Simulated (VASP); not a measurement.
# SiC in VASP: single point with LDA

Aim: the single point of SiC with LDA.

Everything below comes from runs of VASP 6.6.1. Logs are shortened: lines on timing, memory, paths and dates and some standing lists are left out, and cuts for length are marked.

## Step 1: The cell of the first run

The cell holds a slab with vacuum, 8 atoms: a = 6.073 Å, b = 6.073 Å, c = 21.640 Å, α = 90.00°, β = 90.00°, γ = 120.00°.

## Step 2: Single point, LDA

Contents of INCAR:

```
ALGO = Normal
DIPOL = 0.5 0.5 0.667
EDIFF = 1E-6
ENCUT = 520
GGA_COMPAT = False
IDIPOL = 3
ISIF = 2
ISMEAR = 0
LASPH = True
LCHARG = False
LDIPOL = True
LREAL = False
LWAVE = False
NBANDS = 26
NELM = 120
NELMDL = -8
PREC = Accurate
SIGMA = 0.04
```

Contents of KPOINTS:

```
k-points
0
Gamma
  6 6 1
```

Contents of POSCAR:

```
SiC
1.0
    0.0000000000      6.0731531343      0.0000000000
   -5.2595048954     -3.0365765672      0.0000000000
    0.0000000000      0.0000000000     21.6400000000
Si C
4 4
Direct
    0.1666666667      0.3333333333      0.6669591506
    0.1651315542      0.8325214845      0.6669436940
    0.6658812129      0.3333039878      0.6677191167
    0.6658568593      0.8340608968      0.6669419451
    0.3325524731      0.1656393892      0.6680502587
    0.3325530071      0.6666374305      0.6669078922
    0.8335467917      0.1676425749      0.6680495302
    0.8315489085      0.6666326973      0.6680241841
```

Potentials or basis: VASP PAW LDA potentials, release 64 (Si, C).

On the command line:

```sh
cat potpaw_LDA.64/Si/POTCAR potpaw_LDA.64/C/POTCAR > POTCAR
mpirun -np 1 vasp_std > vasp.out
```

OUTCAR:

```text
EDIFF = 1E-6
   ENCUT = 520
   ISIF = 2
   ISMEAR = 0
   LASPH = True
   LREAL = False
   NELM = 120
   NELMDL = -8
   PREC = Accurate

 ion  position               nearest neighbor table
   1  0.167  0.333  0.667-   7 1.75   6 1.75   5 1.75   3 3.03   2 3.04   4 3.04   4 3.04   2 3.04
                             3 3.04
   2  0.165  0.833  0.667-   5 1.75   6 1.75   8 1.75   3 3.03   4 3.04   1 3.04   1 3.04   4 3.04
                             3 3.04
   3  0.666  0.333  0.668-   7 1.75   8 1.75   5 1.75   1 3.03   4 3.03   2 3.03   2 3.04   4 3.04
                             1 3.04
   4  0.666  0.834  0.667-   8 1.75   6 1.75   7 1.75   3 3.03   2 3.04   1 3.04   1 3.04   2 3.04
                             3 3.04
   5  0.333  0.166  0.668-   2 1.75   3 1.75   1 1.75
   6  0.333  0.667  0.667-   4 1.75   1 1.75   2 1.75
   7  0.834  0.168  0.668-   1 1.75   3 1.75   4 1.75
   8  0.832  0.667  0.668-   4 1.75   3 1.75   2 1.75

  LATTYP: Found a hexagonal cell.
 ALAT       =     6.0731531343
 C/A-ratio  =     3.5632231761

  Lattice vectors:

 A1 = (   0.0000000000,   6.0731531343,   0.0000000000)
 A2 = (  -5.2595048954,  -3.0365765672,   0.0000000000)
 A3 = (   0.0000000000,   0.0000000000,  21.6400000000)

Analysis of symmetry for initial positions (statically):
=====================================================================
 Subroutine PRICEL returns:
 Original cell was already a primitive cell.

 Routine SETGRP: Setting up the symmetry group for a
 hexagonal supercell.

 Subroutine GETGRP returns: Found  1 space group operations
 (whereof  1 operations were pure point group operations)
 out of a pool of 24 trial point group operations.

The static configuration has the point symmetry C_1 .

Analysis of symmetry for dynamics (positions and initial velocities):
=====================================================================
 Subroutine PRICEL returns:
 Original cell was already a primitive cell.

 Routine SETGRP: Setting up the symmetry group for a
 hexagonal supercell.

 Subroutine GETGRP returns: Found  1 space group operations
 (whereof  1 operations were pure point group operations)
 out of a pool of 24 trial point group operations.

The dynamic configuration has the point symmetry C_1 .

 Subroutine INISYM returns: Found  1 space group operations
 (whereof  1 operations are pure point group operations),
 and found     1 'primitive' translations

----------------------------------------------------------------------------------------

                                     Primitive cell

  volume of cell :     691.2201

  direct lattice vectors                    reciprocal lattice vectors
     0.000000000  6.073153134  0.000000000    -0.095065982  0.164659112  0.000000000
    -5.259504895 -3.036576567  0.000000000    -0.190131965  0.000000000  0.000000000
     0.000000000  0.000000000 21.640000000     0.000000000  0.000000000  0.046210721

  length of vectors
     6.073153134  6.073153134 21.640000000     0.190131965  0.190131965  0.046210721

  position of ions in fractional coordinates (direct lattice)
     0.166666667  0.333333333  0.666959151
     0.165131554  0.832521484  0.666943694
     0.665881213  0.333303988  0.667719117
     0.665856859  0.834060897  0.666941945
     0.332552473  0.165639389  0.668050259
     0.332553007  0.666637431  0.666907892
     0.833546792  0.167642575  0.668049530
     0.831548908  0.666632697  0.668024184

  ion indices of the primitive-cell ions
   primitive index   ion index
                 1           1
                 2           2
                 3           3
                 4           4
                 5           5
                 6           6
                 7           7
                 8           8

----------------------------------------------------------------------------------------

 KPOINTS: k-points

Automatic generation of k-mesh.
 Grid dimensions read from file:
 generate k-points for:    6    6    1

 Generating k-lattice:

  Cartesian coordinates                     Fractional coordinates (reciprocal lattice)
    -0.015844330  0.027443185  0.000000000     0.166666667  0.000000000  0.000000000
    -0.031688661  0.000000000  0.000000000     0.000000000  0.166666667  0.000000000
     0.000000000  0.000000000  0.046210721     0.000000000  0.000000000  1.000000000

  Length of vectors
     0.031688661  0.031688661  0.046210721

  Shift w.r.t. Gamma in fractional coordinates (k-lattice)
     0.000000000  0.000000000  0.000000000

 Subroutine IBZKPT returns following result:
 ===========================================

 Found     20 irreducible k-points:

 Following reciprocal coordinates:
            Coordinates               Weight
  0.000000  0.000000  0.000000      1.000000
  0.166667 -0.000000  0.000000      2.000000
  0.000000  0.166667  0.000000      2.000000
 -0.166667  0.166667  0.000000      2.000000
  0.333333 -0.000000  0.000000      2.000000
  0.000000  0.333333  0.000000      2.000000
[... 12 lines left out ...]
  0.500000 -0.166667  0.000000      2.000000
  0.333333  0.333333  0.000000      2.000000
   k-points           NKPTS =     20   k-points in BZ     NKDIM =     20   number of bands    NBANDS=     26
   number of dos      NEDOS =    301   number of ions     NIONS =      8
   total plane-waves  NPLWV = 373248
   dimension x,y,z NGX =    48 NGY =   48 NGZ =  162
   dimension x,y,z NGXF=    96 NGYF=   96 NGZF=  324
   ions per type =               4   4
   NGX,Y,Z   is equivalent  to a cutoff of  13.14, 13.14, 12.45 a.u.
   NGXF,Y,Z  is equivalent  to a cutoff of  26.28, 26.28, 24.89 a.u.
 SYSTEM =  unknown system
   PREC   = accura    normal or accurate (medium, high low for compatibility)
   ISTART =      0    job   : 0-new  1-cont  2-samecut
   ICHARG =      2    charge: 1-file 2-atom 10-const
   ISPIN  =      1    spin polarized calculation?
   LNONCOLLINEAR =      F non collinear calculations
   LSORBIT =      F    spin-orbit coupling
   LASPH  =      T    aspherical Exc in radial PAW
   ENCUT  =  520.0 eV  38.22 Ry    6.18 a.u.  11.29 11.29 40.24*2*pi/ulx,y,z
   NELM   =    120;   NELMIN=  2; NELMDL= -8     # of ELM steps
   EDIFF  = 0.1E-05   stopping-criterion for ELM
   LREAL  =      F    real-space projection
   EDIFFG = 0.1E-04   stopping-criterion for IOM
   NSW    =      0    number of steps for IOM
   IBRION =     -1    ionic relax: 0-MD 1-quasi-New 2-CG
   NFREE  =      0    steps in history (QN), initial steepest desc. (CG)
   ISIF   =      2    stress and relaxation
   ISYM   =      2    0-nonsym 1-usesym 2-fastsym
   POTIM  = 0.5000    time-step for ionic-motion
   TEBEG  =    0.0;   TEEND  =   0.0 temperature during run
   PSTRESS=    0.0 pullay stress
   NELECT =      32.0000    total number of electrons
   NUPDOWN=      -1.0000    fix difference up-down
   EMIN   =  10.00;   EMAX   =-10.00  energy-range for DOS
   EFERMI =   0.00;   METHOD = LEGACY
   ISMEAR =     0;   SIGMA  =   0.04  broadening in eV -4-tet -1-fermi 0-gaus
   EFERMI_NEDOS =   21; number of points for ismear=-14 and -15
   IALGO  =     38    algorithm
   IMIX   =      4    mixing-type and parameters
     AMIX     =   0.40;   BMIX     =  1.00
     AMIX_MAG =   1.60;   BMIX_MAG =  1.00
  volume/ion in A,a.u.               =      86.40       583.07
  Fermi-wavevector in a.u.,A,eV,Ry     =   0.587831  1.110840  4.701434  0.345546
  Thomas-Fermi vector in A             =   1.634859
   LORBIT       =      0    0 simple, 1 ext, 2 COOP (PROOUT), +10 PAW based schemes
   GGA     = CA    functional components
   LHFCALC =     F    Hartree Fock is set to
   AEXX    =    0.0000 exact exchange contribution
   IVDW    =     0    specifies the selected vdW correction
   LEPSILON=     F    determine dielectric tensor
   LRPA    =     F    only Hartree local field effects (RPA)
 non-spin polarized calculation
 Gauss-broadening in eV      SIGMA  =   0.04
  energy-cutoff  :      520.00
  volume of cell :      691.22
 maximum number of plane-waves:     18669
 NGX is ok and might be reduce to    48
   NGX = 23   NGY = 23   NGZ = 81

 dipolmoment           0.000000      0.000000     -0.000000 electrons x Angstroem

 number of electron      31.9999996 magnetization

 dipolmoment           0.000000      0.000000      0.013321 electrons x Angstroem

 Free energy of the ion-electron system (eV)
  ---------------------------------------------------
  ext. energy  EPLUGINS =         0.00000000
  ---------------------------------------------------
  free energy    TOTEN  =       -61.33680434 eV

  energy without entropy =      -61.33680434  energy(sigma->0) =      -61.33680434

 E-fermi :  -3.4387     XC(G=0):  -2.0832

 val. band max:       -3.6732830302   @ k =   0.3333   0.3333   0.0000
 cond. band min:      -1.1001185286   @ k =   0.0000   0.0000   0.0000
 fundamental gap:      2.5731645015
 Fermi energy:        -3.4386962924

 k-point     1 :       0.0000    0.0000    0.0000
  band No.  band energies     occupation
      1     -17.4670      2.00000
      2     -14.3055      2.00000
      3     -14.3028      2.00000
      4     -14.3028      2.00000
      5     -11.6531      2.00000
      6     -11.6531      2.00000
[... 18 lines left out ...]
     25       1.6286      0.00000
     26       2.4035      0.00000

 k-point     2 :       0.1667   -0.0000    0.0000
  band No.  band energies     occupation
      1     -17.3474      2.00000
      2     -14.7966      2.00000
      3     -14.3842      2.00000
      4     -14.3792      2.00000
      5     -11.3944      2.00000
      6     -11.3878      2.00000
[... 18 lines left out ...]
     25       1.7810      0.00000
     26       2.5386      0.00000

 k-point     3 :       0.0000    0.1667    0.0000
  band No.  band energies     occupation
      1     -17.3474      2.00000
      2     -14.7966      2.00000
      3     -14.3841      2.00000
      4     -14.3792      2.00000
      5     -11.3944      2.00000
      6     -11.3878      2.00000
[... 18 lines left out ...]
     25       1.7810      0.00000
     26       2.5385      0.00000

 k-point     4 :      -0.1667    0.1667    0.0000
  band No.  band energies     occupation
      1     -17.3474      2.00000
      2     -14.7966      2.00000
      3     -14.3842      2.00000
      4     -14.3792      2.00000
      5     -11.3944      2.00000
      6     -11.3878      2.00000
[... 18 lines left out ...]
     25       1.7810      0.00000
     26       2.5386      0.00000

 k-point     5 :       0.3333   -0.0000    0.0000
  band No.  band energies     occupation
      1     -16.9923      2.00000
      2     -15.6476      2.00000
      3     -14.5192      2.00000
      4     -14.5122      2.00000
      5     -10.7734      2.00000
      6     -10.7625      2.00000
[... 18 lines left out ...]
     25       2.2177      0.00000
     26       2.5364      0.00000

 k-point     6 :       0.0000    0.3333    0.0000
  band No.  band energies     occupation
      1     -16.9923      2.00000
      2     -15.6476      2.00000
      3     -14.5192      2.00000
      4     -14.5122      2.00000
      5     -10.7733      2.00000
      6     -10.7625      2.00000
[... 311 lines left out ...]
 k-point    17 :      -0.3333    0.5000    0.0000
  band No.  band energies     occupation
      1     -16.6431      2.00000
      2     -15.9679      2.00000
      3     -15.3306      2.00000
      4     -13.9261      2.00000
      5     -10.9406      2.00000
      6      -9.6129      2.00000
[... 18 lines left out ...]
     25       2.6096      0.00000
     26       2.8551      0.00000

 k-point    18 :       0.1667    0.3333    0.0000
  band No.  band energies     occupation
      1     -16.6431      2.00000
      2     -15.9679      2.00000
      3     -15.3306      2.00000
      4     -13.9261      2.00000
      5     -10.9406      2.00000
      6      -9.6129      2.00000
[... 18 lines left out ...]
     25       2.6096      0.00000
     26       2.8551      0.00000

 k-point    19 :       0.5000   -0.1667    0.0000
  band No.  band energies     occupation
      1     -16.6431      2.00000
      2     -15.9679      2.00000
      3     -15.3306      2.00000
      4     -13.9261      2.00000
      5     -10.9406      2.00000
      6      -9.6129      2.00000
[... 18 lines left out ...]
     25       2.6096      0.00000
     26       2.8551      0.00000

 k-point    20 :       0.3333    0.3333    0.0000
  band No.  band energies     occupation
      1     -16.0784      2.00000
      2     -16.0767      2.00000
      3     -16.0759      2.00000
      4     -13.6659      2.00000
      5     -10.8994      2.00000
      6      -9.5058      2.00000
[... 18 lines left out ...]
     25       3.0547      0.00000
     26       3.0553      0.00000

------------------------ aborting loop because EDIFF is reached ----------------------------------------

 vacuum level on the upper side and lower side of the slab       (xc-potential included)        -0.030        -0.103

  FORCE on cell =-STRESS in cart. coord.  units (eV):
  Direction    XX          YY          ZZ          XY          YZ          ZX
  --------------------------------------------------------------------------------------
  -------------------------------------------------------------------------------------
  Total        5.2289797      5.2292571     -0.0356334      0.0001456     -0.0000059      0.0000069
  in kB       12.1202392     12.1208820     -0.0825947      0.0003374     -0.0000137      0.0000159
  external PRESSURE =       8.0528422 kB  Pullay stress =       0.0000000 kB

 VOLUME and BASIS-vectors are now :
 -----------------------------------------------------------------------------
  energy-cutoff  :      520.00
  volume of cell :      691.22
      direct lattice vectors                 reciprocal lattice vectors
     0.000000000  6.073153134  0.000000000    -0.095065982  0.164659112  0.000000000
    -5.259504895 -3.036576567  0.000000000    -0.190131965  0.000000000  0.000000000
     0.000000000  0.000000000 21.640000000     0.000000000  0.000000000  0.046210721

 POSITION                                       TOTAL-FORCE (eV/Angst)
 -----------------------------------------------------------------------------------
     -1.75317      0.00000     14.43300         0.011416      0.021657      0.098267
     -4.37865     -1.52515     14.43266         0.013439     -0.020936      0.099770
     -1.75301      3.03190     14.44944        -0.000162     -0.000033      0.019079
     -4.38675      1.51116     14.43262        -0.024719     -0.000837      0.100037
     -0.87118      1.51667     14.45661        -0.068968     -0.044915     -0.085297
     -3.50618     -0.00465     14.43189        -0.000137     -0.000279     -0.061768
     -0.88172      4.55320     14.45659         0.073879     -0.036942     -0.085343
     -3.50616      3.02584     14.45604        -0.004747      0.082286     -0.084747
 -----------------------------------------------------------------------------------
    total drift:                                0.000019     -0.000343     -0.000131

  FREE ENERGIE OF THE ION-ELECTRON SYSTEM (eV)
  ---------------------------------------------------
  free  energy   TOTEN  =       -61.3368043430 eV

  energy  without entropy=      -61.3368043430  energy(sigma->0) =      -61.33680434

 vacuum level on the upper side and lower side of the slab         1.549         1.474
```

It took 19 min on 1 thread of Oxide Virtual Turin-like, shared host; peak memory 0.67 GiB.

Results:

```yaml
Free_energy: -61.3368 eV
Largest_force: 0.119 eV/Å
Band_gap_on_the_k_mesh: 2.57 eV
```

Forces on the atoms (eV/Å):
```
Si   0.011  0.022  0.098
Si   0.013 -0.021  0.100
Si   0.000  0.000  0.019
Si  -0.025 -0.001  0.100
C   -0.069 -0.045 -0.085
C    0.000  0.000 -0.062
C    0.074 -0.037 -0.085
C   -0.005  0.082 -0.085
```
